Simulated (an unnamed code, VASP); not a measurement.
# AlGaN2 in VASP and in the unnamed code

```
Al Ga N
1.0
     3.32684    0.00000    0.00000
     0.00000    3.16154    0.00000
     0.00000    0.00000    4.25093
Al Ga N
1 1 2
Direct
  0.50000 0.50000 0.49675
  0.00000 0.00000 0.99619
  0.50000 0.00000 0.74146
  0.00000 0.50000 0.26560
```

Alike in both runs: task single point; functional r2SCAN; k mesh 8 × 8 × 6; occupations gaussian, width 0.02 eV; no spin polarisation.

```csv
,VASP,unnamed code
version,VASP 6.6.1,unnamed code
potentials or method,"VASP PAW PBE potentials, release 64 (Al, Ga_d, N), cutoff 520 eV","scalar-relativistic, plane waves, PAW"
valence electrons in the cell,26,26
```

|  | VASP | unnamed code | unnamed code less VASP |
| --- | --- | --- | --- |
| gap on the k mesh at the Fermi level (eV) | 3.01 | 3.00 | -0.006 |
| least direct gap on the mesh (eV) | 3.01 | 3.00 | -0.006 |
| pressure (GPa) | -5.1 | -5.4 | -0.32 |
| traceless stress, the component that is largest in VASP (GPa) | -10.91 | -10.85 | +0.066 |
| rms of the force components (eV/Å) | 0.032 | 0.001 | -0.0308 |

VASP's potentials were made for PBE, not for r2SCAN. Atom by atom the forces differ by 0.033 eV/Å (rms over components).

Run times:

- unnamed code: 56 s of wall time on 1 thread of an Intel Xeon at 2.5 GHz (Skylake/Cascade Lake), started by `dft run input.yaml --threads 1 --pin off --max-ram 2560MiB --backend cpu --events-out ev --progress --plain --runs-dir out`.

Each time is that of a single run on a shared host, so it is rough. A run may also have computed things that aren't shown. The unnamed code was a development build. These times show the scale of the cost.
